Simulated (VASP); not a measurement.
# HfN (Fm-3m) in VASP: a series of runs

Runs on HfN. Level: PBEsol. Tasks: single point.

Program: VASP 6.6.1. These are calculated values, not measurements. Logs are shortened: lines on timing, memory, paths and dates and some standing lists are left out, and cuts for length are marked.

### Step 1. The cell of the first run

Symmetry: Fm-3m, No. 225, cubic system. Conventional cell: a = 4.502 Å, b = 4.502 Å, c = 4.502 Å, α = 90.00°, β = 90.00°, γ = 90.00°. Within 3.0 Å of Hf (site symmetry m-3m) lie 6 N at 2.25 Å. N (site symmetry m-3m) has 6 Hf at 2.25 Å within 3.0 Å.

### Step 2. Single point, PBEsol

Input file INCAR:

```
ALGO = Normal
EDIFF = 1E-6
ENCUT = 600
GGA = PS
GGA_COMPAT = False
ISIF = 2
ISMEAR = 0
LASPH = True
LCHARG = False
LREAL = False
LWAVE = False
NBANDS = 14
NELM = 120
PREC = Accurate
SIGMA = 0.05
```

Input file KPOINTS:

```
k-points
0
Gamma
  13 13 13
```

Input file POSCAR:

```
HfN
1.0
    0.0000000000      2.2508416969      2.2508416969
    2.2508416969      0.0000000000      2.2508416969
    2.2508416969      2.2508416969      0.0000000000
Hf N
1 1
Direct
    0.0000000000      0.0000000000      0.0000000000
    0.5000000000      0.5000000000      0.5000000000
```

Potentials or basis: VASP PAW PBE potentials, release 64 (Hf_pv, N).

Run with:

```bash
> cat potpaw_PBE.64/Hf_pv/POTCAR potpaw_PBE.64/N/POTCAR > POTCAR
> mpirun -np 1 vasp_std > vasp.out
```

OUTCAR:

```text
EDIFF = 1E-6
   ENCUT = 600
   GGA = PS
   ISIF = 2
   ISMEAR = 0
   LASPH = True
   LREAL = False
   NELM = 120
   PREC = Accurate

 ion  position               nearest neighbor table
   1  0.000  0.000  0.000-   2 2.25   2 2.25   2 2.25   2 2.25   2 2.25   2 2.25
   2  0.500  0.500  0.500-   1 2.25   1 2.25   1 2.25   1 2.25   1 2.25   1 2.25

  LATTYP: Found a face centered cubic cell.
 ALAT       =     4.5016833938

  Lattice vectors:

 A1 = (   0.0000000000,   2.2508416969,   2.2508416969)
 A2 = (   2.2508416969,   0.0000000000,   2.2508416969)
 A3 = (   2.2508416969,   2.2508416969,   0.0000000000)

Analysis of symmetry for initial positions (statically):
=====================================================================
 Subroutine PRICEL returns:
 Original cell was already a primitive cell.

 Routine SETGRP: Setting up the symmetry group for a
 face centered cubic supercell.

 Subroutine GETGRP returns: Found 48 space group operations
 (whereof 48 operations were pure point group operations)
 out of a pool of 48 trial point group operations.

The static configuration has the point symmetry O_h .

Analysis of symmetry for dynamics (positions and initial velocities):
=====================================================================
 Subroutine PRICEL returns:
 Original cell was already a primitive cell.

 Routine SETGRP: Setting up the symmetry group for a
 face centered cubic supercell.

 Subroutine GETGRP returns: Found 48 space group operations
 (whereof 48 operations were pure point group operations)
 out of a pool of 48 trial point group operations.

The dynamic configuration has the point symmetry O_h .

 Subroutine INISYM returns: Found 48 space group operations
 (whereof 48 operations are pure point group operations),
 and found     1 'primitive' translations

----------------------------------------------------------------------------------------

                                     Primitive cell

  volume of cell :      22.8068

  direct lattice vectors                    reciprocal lattice vectors
     0.000000000  2.250841697  2.250841697    -0.222139123  0.222139123  0.222139123
     2.250841697  0.000000000  2.250841697     0.222139123 -0.222139123  0.222139123
     2.250841697  2.250841697  0.000000000     0.222139123  0.222139123 -0.222139123

  length of vectors
     3.183170855  3.183170855  3.183170855     0.384756247  0.384756247  0.384756247

  position of ions in fractional coordinates (direct lattice)
     0.000000000  0.000000000  0.000000000
     0.500000000  0.500000000  0.500000000

  ion indices of the primitive-cell ions
   primitive index   ion index
                 1           1
                 2           2

[... 86 lines left out ...]
   ISMEAR =     0;   SIGMA  =   0.05  broadening in eV -4-tet -1-fermi 0-gaus
   EFERMI_NEDOS =   21; number of points for ismear=-14 and -15
   IALGO  =     38    algorithm
   IMIX   =      4    mixing-type and parameters
     AMIX     =   0.40;   BMIX     =  1.00
     AMIX_MAG =   1.60;   BMIX_MAG =  1.00
  volume/ion in A,a.u.               =      11.40        76.95
  Fermi-wavevector in a.u.,A,eV,Ry     =   1.423695  2.690393 27.577751  2.026908
  Thomas-Fermi vector in A             =   2.544265
   LORBIT       =      0    0 simple, 1 ext, 2 COOP (PROOUT), +10 PAW based schemes
   GGA     = PS    functional components
   LHFCALC =     F    Hartree Fock is set to
   AEXX    =    0.0000 exact exchange contribution
   IVDW    =     0    specifies the selected vdW correction
   LEPSILON=     F    determine dielectric tensor
   LRPA    =     F    only Hartree local field effects (RPA)
 non-spin polarized calculation
 Gauss-broadening in eV      SIGMA  =   0.05
  energy-cutoff  :      600.00
  volume of cell :       22.81
 maximum number of plane-waves:       772
 NGX is ok and might be reduce to    28

 number of electron      15.0000002 magnetization

 Free energy of the ion-electron system (eV)
  ---------------------------------------------------
  ext. energy  EPLUGINS =         0.00000000
  ---------------------------------------------------
  free energy    TOTEN  =       -22.99361614 eV

  energy without entropy =      -22.99252253  energy(sigma->0) =      -22.99306933

 E-fermi :   8.3833     XC(G=0): -12.9504

 val. band max:        8.3445681418   @ k =   0.1538   0.0000   0.0000
 cond. band min:       8.4048785081   @ k =  -0.3846   0.3077   0.0000
 fundamental gap:      0.0603103663
 Fermi energy:         8.3833181142

 k-point     1 :       0.0000    0.0000    0.0000
  band No.  band energies     occupation
      1     -22.7208      2.00000
      2     -22.7208      2.00000
      3     -22.7208      2.00000
      4      -9.2072      2.00000
      5       5.3003      2.00000
      6       5.3003      2.00000
      7       5.3003      2.00000
      8       7.9181      2.00000
      9       7.9181      2.00000
     10       7.9181      2.00000
     11      10.2123      0.00000
     12      10.2660      0.00000
     13      10.2660      0.00000
     14      17.8600      0.00000
[... 377 lines left out ...]
      1     -23.5913      2.00000
      2     -22.9188      2.00000
      3     -22.8681      2.00000
      4      -6.9192      2.00000
      5       0.2806      2.00000
      6       2.3544      2.00000
      7       2.7036      2.00000
      8       8.8418      0.00000
      9      12.1446      0.00000
     10      12.3992      0.00000
     11      14.1330      0.00000
     12      15.3941      0.00000
     13      17.3096      0.00000
     14      19.5010      0.00000

 [... further k-points ...]

------------------------ aborting loop because EDIFF is reached ----------------------------------------

  FORCE on cell =-STRESS in cart. coord.  units (eV):
  Direction    XX          YY          ZZ          XY          YZ          ZX
  --------------------------------------------------------------------------------------
  -------------------------------------------------------------------------------------
  Total       -0.3313239     -0.3313239     -0.3313239      0.0000000      0.0000000      0.0000000
  in kB      -23.2754685    -23.2754685    -23.2754685      0.0000000      0.0000000      0.0000000
  external PRESSURE =     -23.2754685 kB  Pullay stress =       0.0000000 kB

 VOLUME and BASIS-vectors are now :
 -----------------------------------------------------------------------------
  energy-cutoff  :      600.00
  volume of cell :       22.81
      direct lattice vectors                 reciprocal lattice vectors
     0.000000000  2.250841697  2.250841697    -0.222139123  0.222139123  0.222139123
     2.250841697  0.000000000  2.250841697     0.222139123 -0.222139123  0.222139123
     2.250841697  2.250841697  0.000000000     0.222139123  0.222139123 -0.222139123

 POSITION                                       TOTAL-FORCE (eV/Angst)
 -----------------------------------------------------------------------------------
      0.00000      0.00000      0.00000        -0.000000     -0.000000     -0.000000
      2.25084      2.25084      2.25084         0.000000      0.000000      0.000000
 -----------------------------------------------------------------------------------
    total drift:                                0.000000      0.000000      0.000000

  FREE ENERGIE OF THE ION-ELECTRON SYSTEM (eV)
  ---------------------------------------------------
  free  energy   TOTEN  =       -22.9936161427 eV

  energy  without entropy=      -22.9925225251  energy(sigma->0) =      -22.99306933
```

stdout:

```text
POSCAR found type information on POSCAR HfN
 POSCAR found :  2 types and       2 ions
 scaLAPACK will be used
 -----------------------------------------------------------------------------
|                                                                             |
|                                                                             |
|     You enforced a specific xc type in the INCAR file but a different       |
|     I HOPE YOU KNOW WHAT YOU ARE DOING!                                     |
|                                                                             |
 -----------------------------------------------------------------------------

 LDA part: xc-table for (Slater+PW92), standard interpolation
 POSCAR, INCAR and KPOINTS ok, starting setup
 FFT: planning ... GRIDC
 FFT: planning ... GRID_SOFT
 FFT: planning ... GRID
 WAVECAR not read
 entering main loop
```

Wall time 59 s (1 thread of Intel Xeon 8259CL, shared host); peak memory 0.18 GiB.

What came out:

| Item | Value |
| --- | --- |
| Free energy | -22.9936 eV |
| Pressure | -2.3 GPa |
| Band gap on the k mesh | zero (an odd number of electrons rules out a gap without spin polarisation) |

Caveat: the PAW data sets were made with another functional, which shifts forces and pressure a little; spin-orbit coupling is left out, which moves the levels of the heavy elements; an odd number of electrons without spin polarisation forces a metal; a magnetic or distorted state may lie lower.

### Step 3. Single point, PBEsol

This run uses another cell than the first one, of 11.48 Å³/atom.

Input file INCAR:

```
SYSTEM = HfN
PREC = Accurate
ENCUT = 600
EDIFF = 1E-6
ISMEAR = 0
SIGMA = 0.05
LREAL = .False.
LASPH = .True.
NELM = 120
ALGO = Normal
ISIF = 2
LWAVE = .False.
LCHARG = .False.
GGA = PS
NBANDS = 14
GGA_COMPAT = .False.
```

Input file KPOINTS:

```
regular mesh
0
Gamma
  13 13 13
  0 0 0
```

Input file POSCAR:

```
HfN
1.0
    0.0000000000      2.2560000000      2.2560000000
    2.2560000000      0.0000000000      2.2560000000
    2.2560000000      2.2560000000      0.0000000000
Hf N
1 1
Direct
    0.0000000000      0.0000000000      0.0000000000
    0.5000000000      0.5000000000      0.5000000000
```

Potentials or basis: VASP PAW PBE potentials, release 64 (Hf_pv, N).

Run with:

```bash
> cat potpaw_PBE.64/Hf_pv/POTCAR potpaw_PBE.64/N/POTCAR > POTCAR
> mpirun -np 1 vasp_std > vasp.out
```

It took 61 s on 1 thread of Intel Xeon 8259CL, shared host; peak memory 0.19 GiB.

It converged, with:

- Free energy: -22.9906 eV
- Pressure: -4.2 GPa
- Band gap on the k mesh: zero (an odd number of electrons rules out a gap without spin polarisation)

Levels at points of the mesh, in eV from the Fermi level:
```tsv
k point	band 4	band 5	band 6	band 7	band 8	band 9	band 10	band 11	band 12	band 13
(0.00, 0.00, 0.00)	-17.55	-3.07	-3.07	-3.07	-0.46	-0.46	-0.46	1.76	1.87	1.87
```

Caveat: the cell stands under tension; the PAW data sets were made with another functional, which shifts forces and pressure a little; spin-orbit coupling is left out, which moves the levels of the heavy elements; an odd number of electrons without spin polarisation forces a metal; a magnetic or distorted state may lie lower.

The gap in the log of VASP goes by the Fermi energy; the results here count the filled bands.